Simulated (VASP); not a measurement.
# As in VASP: single point with PBE+D3(BJ)

Aim: the single point of As with PBE+D3(BJ).

All numbers are computed with VASP 6.6.1; they aren't measurements. Logs are shortened: lines on timing, memory, paths and dates and some standing lists are left out, and cuts for length are marked.

## (1) The cell of the first run

The cell holds a slab with vacuum, 4 atoms: a = 3.572 Å, b = 3.572 Å, c = 20.295 Å, α = 90.00°, β = 90.00°, γ = 120.00°.

## (2) Single point, PBE+D3(BJ) (layers slid over each other, then relaxed in part)

The input, INCAR:

```
SYSTEM = As
PREC = Accurate
ENCUT = 520
EDIFF = 1E-6
ISMEAR = 0
SIGMA = 0.05
LREAL = .FALSE.
LASPH = .TRUE.
NELM = 100
ALGO = Normal
ISIF = 2
LWAVE = .FALSE.
LCHARG = .FALSE.
LDIPOL = .TRUE.
IDIPOL = 3
DIPOL = 0.5 0.5 0.365
GGA = PE
IVDW = 12
NBANDS = 18
```

The input, KPOINTS:

```
regular mesh
0
G
  9 9 1
  0 0 0
```

The input, POSCAR:

```
As
1.0
    3.5716242768      0.0000000000      0.0000000000
   -1.7858121384      3.0931173565      0.0000000000
    0.0000000000      0.0000000000     20.2951239260
As
4
Direct
    0.3333333333      0.6666666667      0.2217281361
    0.6666666667      0.3333333333      0.2904451463
    0.8333333333      1.0000000000      0.4396432129
    0.5000000000      1.3333333333      0.5084495392
```

Potentials or basis: VASP PAW PBE potentials, release 64 (As).

On the command line:

```console
$ cat potpaw_PBE.64/As/POTCAR > POTCAR
$ mpirun -np 1 vasp_std > vasp.out
```

OUTCAR:

```text
SYSTEM = As
   PREC = Accurate
   ENCUT = 520
   EDIFF = 1E-6
   ISMEAR = 0
   LREAL = .FALSE.
   LASPH = .TRUE.
   NELM = 100
   ISIF = 2
   GGA = PE
   IVDW = 12
 IVDW          = 12

 ion  position               nearest neighbor table
   1  0.333  0.667  0.222-   2 2.49   2 2.49   2 2.49
   2  0.667  0.333  0.290-   1 2.49   1 2.49   1 2.49
   3  0.833  0.000  0.440-   4 2.49   4 2.49   4 2.49
   4  0.500  0.333  0.508-   3 2.49   3 2.49   3 2.49

  LATTYP: Found a hexagonal cell.
 ALAT       =     3.5716242768
 C/A-ratio  =     5.6823233221

  Lattice vectors:

 A1 = (   3.5716242768,   0.0000000000,   0.0000000000)
 A2 = (  -1.7858121384,   3.0931173565,   0.0000000000)
 A3 = (   0.0000000000,   0.0000000000,  20.2951239260)

Analysis of symmetry for initial positions (statically):
=====================================================================
 Subroutine PRICEL returns:
 Original cell was already a primitive cell.

 Routine SETGRP: Setting up the symmetry group for a
 hexagonal supercell.

 Subroutine GETGRP returns: Found  1 space group operations
 (whereof  1 operations were pure point group operations)
 out of a pool of 24 trial point group operations.

The static configuration has the point symmetry C_1 .

Analysis of symmetry for dynamics (positions and initial velocities):
=====================================================================
 Subroutine PRICEL returns:
 Original cell was already a primitive cell.

 Routine SETGRP: Setting up the symmetry group for a
 hexagonal supercell.

 Subroutine GETGRP returns: Found  1 space group operations
 (whereof  1 operations were pure point group operations)
 out of a pool of 24 trial point group operations.

The dynamic configuration has the point symmetry C_1 .

 Subroutine INISYM returns: Found  1 space group operations
 (whereof  1 operations are pure point group operations),
 and found     1 'primitive' translations

----------------------------------------------------------------------------------------

                                     Primitive cell

  volume of cell :     224.2094

  direct lattice vectors                    reciprocal lattice vectors
     3.571624277  0.000000000  0.000000000     0.279984658  0.161649217  0.000000000
    -1.785812138  3.093117357  0.000000000     0.000000000  0.323298435  0.000000000
[... 94 lines left out ...]
   NFREE  =      0    steps in history (QN), initial steepest desc. (CG)
   ISIF   =      2    stress and relaxation
   ISYM   =      2    0-nonsym 1-usesym 2-fastsym
   POTIM  = 0.5000    time-step for ionic-motion
   TEBEG  =    0.0;   TEEND  =   0.0 temperature during run
   PSTRESS=    0.0 pullay stress
   NELECT =      20.0000    total number of electrons
   NUPDOWN=      -1.0000    fix difference up-down
   EMIN   =  10.00;   EMAX   =-10.00  energy-range for DOS
   EFERMI =   0.00;   METHOD = LEGACY
   ISMEAR =     0;   SIGMA  =   0.05  broadening in eV -4-tet -1-fermi 0-gaus
   EFERMI_NEDOS =   21; number of points for ismear=-14 and -15
   IALGO  =     38    algorithm
   IMIX   =      4    mixing-type and parameters
     AMIX     =   0.40;   BMIX     =  1.00
     AMIX_MAG =   1.60;   BMIX_MAG =  1.00
  volume/ion in A,a.u.               =      56.05       378.26
  Fermi-wavevector in a.u.,A,eV,Ry     =   0.731476  1.382290  7.279898  0.535057
  Thomas-Fermi vector in A             =   1.823703
   LORBIT       =      0    0 simple, 1 ext, 2 COOP (PROOUT), +10 PAW based schemes
   GGA     = PE    functional components
   LHFCALC =     F    Hartree Fock is set to
   AEXX    =    0.0000 exact exchange contribution
   IVDW    =    12    specifies the selected vdW correction
   LEPSILON=     F    determine dielectric tensor
   LRPA    =     F    only Hartree local field effects (RPA)
 non-spin polarized calculation
 Gauss-broadening in eV      SIGMA  =   0.05
  energy-cutoff  :      520.00
  volume of cell :      224.21
 maximum number of plane-waves:      6099
   NGX = 13   NGY = 13   NGZ = 75

 number of electron      20.0000001 magnetization

 dipolmoment           0.000000      0.000000     -0.004349 electrons x Angstroem

 Free energy of the ion-electron system (eV)
  ---------------------------------------------------
  ext. energy  EPLUGINS =         0.00000000
  ---------------------------------------------------
  free energy    TOTEN  =       -18.59534756 eV

  energy without entropy =      -18.59534756  energy(sigma->0) =      -18.59534756

 E-fermi :  -0.8085     XC(G=0):  -4.6127

 val. band max:       -1.0601584312   @ k =   0.1111   0.0000   0.0000
 cond. band min:      -0.3588912179   @ k =   0.3333   0.0000   0.0000
 fundamental gap:      0.7012672133
 Fermi energy:        -0.8084903498

 k-point     1 :       0.0000    0.0000    0.0000
  band No.  band energies     occupation
      1     -15.3229      2.00000
      2     -15.1502      2.00000
      3      -9.3356      2.00000
      4      -8.4063      2.00000
      5      -2.9965      2.00000
      6      -1.6252      2.00000
[... 481 lines left out ...]
      5      -5.5998      2.00000
      6      -5.0483      2.00000
[... 10 lines left out ...]
     17       5.1138      0.00000
     18       5.4719      0.00000

 [... further k-points ...]

------------------------ aborting loop because EDIFF is reached ----------------------------------------

 vacuum level on the upper side and lower side of the slab       (xc-potential included)        -0.170        -0.102

 Edisp (eV)   -1.13041

 E8    (eV) :    -0.4947

  FORCE on cell =-STRESS in cart. coord.  units (eV):
  Direction    XX          YY          ZZ          XY          YZ          ZX
  --------------------------------------------------------------------------------------
  -------------------------------------------------------------------------------------
  Total       0.52438     0.60175     0.23304    -0.23515    -0.22220     0.36410
  in kB       3.74719     4.30006     1.66532    -1.68038    -1.58783     2.60179
  external pressure =        3.24 kB  Pullay stress =        0.00 kB

 VOLUME and BASIS-vectors are now :
 -----------------------------------------------------------------------------
  energy-cutoff  :      520.00
  volume of cell :      224.21
      direct lattice vectors                 reciprocal lattice vectors
     3.571624277  0.000000000  0.000000000     0.279984658  0.161649217  0.000000000
    -1.785812138  3.093117357  0.000000000     0.000000000  0.323298435  0.000000000
     0.000000000  0.000000000 20.295123926     0.000000000  0.000000000  0.049272919

 POSITION                                       TOTAL-FORCE (eV/Angst)
 -----------------------------------------------------------------------------------
     -0.00000      2.06208      4.50000        -0.034857      0.016218     -0.090264
      1.78581      1.03104      5.89462        -0.057172      0.040801      0.091957
      2.97635      0.00000      8.92261         0.065539     -0.037503     -0.091606
      1.19054      1.03104     10.31905         0.026490     -0.019516      0.089913
 -----------------------------------------------------------------------------------
    total drift:                                0.000018     -0.000049      0.000164

  FREE ENERGIE OF THE ION-ELECTRON SYSTEM (eV)
  ---------------------------------------------------
  free  energy   TOTEN  =       -19.7257567319 eV

  energy  without entropy=      -19.7257567319  energy(sigma->0) =      -19.72575673

 vacuum level on the upper side and lower side of the slab         3.632         3.703
```

Run time: 7.8 min. Hardware: 1 thread of Intel Xeon 8259CL, shared host; peak memory 0.42 GiB.

Results:

* Free energy: -19.7258 eV
* Largest force: 0.119 eV/Å
* Band gap on the k mesh: 0.70 eV (least direct gap 1.42 eV)
* Dispersion energy per atom: -0.283 eV

Forces in eV/Å, atoms in the order of the input:
```
As  -0.035  0.016 -0.090
As  -0.057  0.041  0.092
As   0.066 -0.038 -0.092
As   0.026 -0.020  0.090
```

Levels at points of the mesh, in eV from the valence-band top:
```tsv
k point	band 8	band 9	band 10	band 11	band 12	band 13
(0.00, 0.00, 0.00)	-0.47	-0.43	-0.16	1.43	2.19	2.89
```

Caveat: the cell differs from its parent crystal (layers slid over each other, then relaxed in part).
